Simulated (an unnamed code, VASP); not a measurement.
# K2H5: VASP beside the unnamed code

```
K H
1.0
     5.76980    0.00000    0.00000
    -2.88490    4.99680    0.00000
     0.00000    0.00000    7.07745
K H
2 5
Cartesian
  0.0000 3.3312 0.0000
  2.8849 1.6656 0.0000
  0.0000 3.3312 3.9233
  2.8849 1.6656 3.9233
  0.0000 3.3312 3.1541
  2.8849 1.6656 3.1541
  0.0000 0.0000 0.0000
```

Alike in both runs: task relaxation of cell and atoms; functional PBE; k mesh 6 × 6 × 6; occupations gaussian, width 0.1 eV; no spin polarisation.

|  | VASP | unnamed code |
| --- | --- | --- |
| version | VASP 6.6.1 | unnamed code |
| potentials or method | VASP PAW PBE potentials, release 64 (K_sv, H_h) | scalar-relativistic, plane waves, PAW |
| plane-wave cutoff (eV) | 1230 | 420 |
| valence electrons in the cell | 23 | 23 |

```tsv
	VASP	unnamed code	unnamed code less VASP
gap on the k mesh at the Fermi level, each at its own relaxed structure (eV)	none	none	-
relaxed volume (Å³/atom)	32.43	31.58	-0.849
relaxed length of the cell vector where the two differ most in proportion (Å)	7.508	7.387	-0.1217
```

A gap of «none» marks a metal or a gap that the smearing closes. The unnamed code's warnings: xc potential rough in thin density.

Run times:

|  | VASP | unnamed code |
| --- | --- | --- |
| wall time | not given | 84 s |
| run on | 1 core | 1 thread |
| processor | Intel Xeon 6975P-C (Granite Rapids) | AMD EPYC (Zen 3) |
| launch command | `mpirun -np 1 vasp_std > vasp.out` | `dft run input.yaml --threads 1 --pin off --max-ram 2560MiB --backend cpu --events-out ev --progress --plain --runs-dir out` |

Each time is that of a single run on a host shared with other jobs, which can slow it. The unnamed code's time covers its whole relaxation, of 6 steps. The unnamed code was a development build.
